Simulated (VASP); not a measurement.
Here is a VASP 6.6.1 calculation.

Contents of POSCAR:

```
SnSe
1.0
    0.0000000000      3.3639842963      3.3639842963
    3.3639842963      0.0000000000      3.3639842963
    3.3639842963      3.3639842963      0.0000000000
Sn Se
1 1
Direct
    0.0000000000      0.0000000000      0.0000000000
    0.2500000000      0.2500000000      0.2500000000
```

INCAR.step1

```
ALGO = Normal
EDIFF = 1E-5
ENCUT = 550
GGA = PE
GGA_COMPAT = F
ISMEAR = -1
LASPH = T
LCHARG = F
LREAL = F
LWAVE = T
NBANDS = 17
NELM = 120
PREC = Accurate
SIGMA = 0.02
```

Contents of INCAR.step2:

```
ALGO = Normal
EDIFF = 1E-6
ENCUT = 550
GGA_COMPAT = F
ISIF = 2
ISMEAR = -1
ISTART = 1
LASPH = T
LCHARG = F
LMIXTAU = T
LREAL = F
LWAVE = F
METAGGA = R2SCAN
NBANDS = 17
NELM = 120
PREC = Accurate
SIGMA = 0.02
```

The input KPOINTS:

```
k-points
0
Gamma
  6 6 6
```

Potentials or basis: VASP PAW PBE potentials, release 64 (Sn_d, Se).

Run with:

```sh
$ cat potpaw_PBE.64/Sn_d/POTCAR potpaw_PBE.64/Se/POTCAR > POTCAR
$ cp INCAR.step1 INCAR
$ mpirun -np 1 vasp_std > vasp.out
$ cp INCAR.step2 INCAR
$ mpirun -np 1 vasp_std > vasp.out
```

Question: What does it give for the pressure?

Answer: 0.0 GPa.

Question: What does it give for the band gap on the k mesh?

Answer: 0.22 eV (least direct gap 0.74 eV).

Caveat: the structure was generated, so it needn't be the stable form of SnSe; semilocal functionals underestimate gaps, and a narrow one can read as zero; the PAW data sets were made with another functional, which shifts forces and pressure a little; spin-orbit coupling is left out, which moves the levels of the heavy elements. A k mesh can miss the band edges.

Cost: the r2SCAN single point behind this (2 atoms in its input) took 93 s (wall time) on one MPI rank of Intel Xeon (Emerald Rapids). The host was shared, so the time is rough.
